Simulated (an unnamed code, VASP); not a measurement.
**One calculation of Si13N16, two programs**

```xyz
29
Lattice="7.6015 0.0000 0.0000 -3.8007 6.5831 0.0000 0.0000 0.0000 5.8122" Properties=species:S:1:pos:R:3 pbc="T T T"
Si    5.1659    1.1158    0.7234
Si    1.5643    5.0395    2.1855
Si    4.0239    3.8950    0.7013
Si   -1.3946    5.4518    2.1893
Si    2.2131    1.5649    0.7437
Si   -0.2453    2.6837    2.1806
Si    5.1499    1.1648    3.6293
Si    1.5486    5.0006    5.0941
Si    4.0034    4.0667    3.5464
Si   -1.3295    5.4697    5.1656
Si    2.2580    1.6892    3.6458
Si   -0.2176    2.6369    5.1029
Si    0.2438   -0.2393   -1.5479
N    -1.0189    2.1225    0.7295
N     5.1761    0.1858    2.1947
N     2.4304    4.6129    0.7357
N     4.9139    4.3164    2.0877
N    -1.3627    6.4299    0.7766
N     1.3597    1.9944    2.1898
N     3.8152    2.1914    0.7033
N    -0.0331    4.4009    2.1859
N    -1.0252    2.1698    3.6427
N     5.0970    0.1661    5.0664
N     2.2581    4.3897    3.6333
N     4.8314    4.4481    5.0695
N    -1.4857    6.4402    3.6857
N     1.4483    2.1291    5.1143
N     3.8480    2.2790    3.6000
N    -0.0441    4.3642    5.1308
```

Alike in both runs: functional PBE; dispersion D3(BJ); k mesh 2 × 2 × 2; occupations gaussian, width 0.05 eV; no spin polarisation.

The unnamed code relaxed the structure, and its values are those at the end. VASP's run is a single point on that final structure, the one shown.

|  | VASP | unnamed code |
| --- | --- | --- |
| version | VASP 6.6.1 | unnamed code |
| potentials or method | VASP PAW PBE potentials, release 64 (Si, N), cutoff 520 eV | scalar-relativistic, plane waves, PAW |
| valence electrons in the cell | 132 | 132 |

|  | VASP | unnamed code | unnamed code less VASP |
| --- | --- | --- | --- |
| rms of the force components (eV/Å) | 0.010 | 0.008 | -0.0021 |

The unnamed code's warnings: dispersion switch in reach.

The k mesh is coarse, so the values compare programs but aren't converged.

Cost of the runs:

|  | unnamed code | VASP |
| --- | --- | --- |
| wall time | 40 s | not given |
| run on | 2 threads | 1 core |
| processor | AMD EPYC 9R45 (Zen 5) | Intel Xeon Platinum 8488C (Sapphire Rapids) |
| launch command | `dft run input.yaml --threads 2 --pin off --max-ram 5120MiB --backend cpu --events-out ev --progress --plain --runs-dir out` | `mpirun -np 1 vasp_std > vasp.out` |

Each time is that of a single run on a host shared with other jobs, which can slow it. The unnamed code's time covers its whole relaxation, of 23 steps. The unnamed code was a development build.
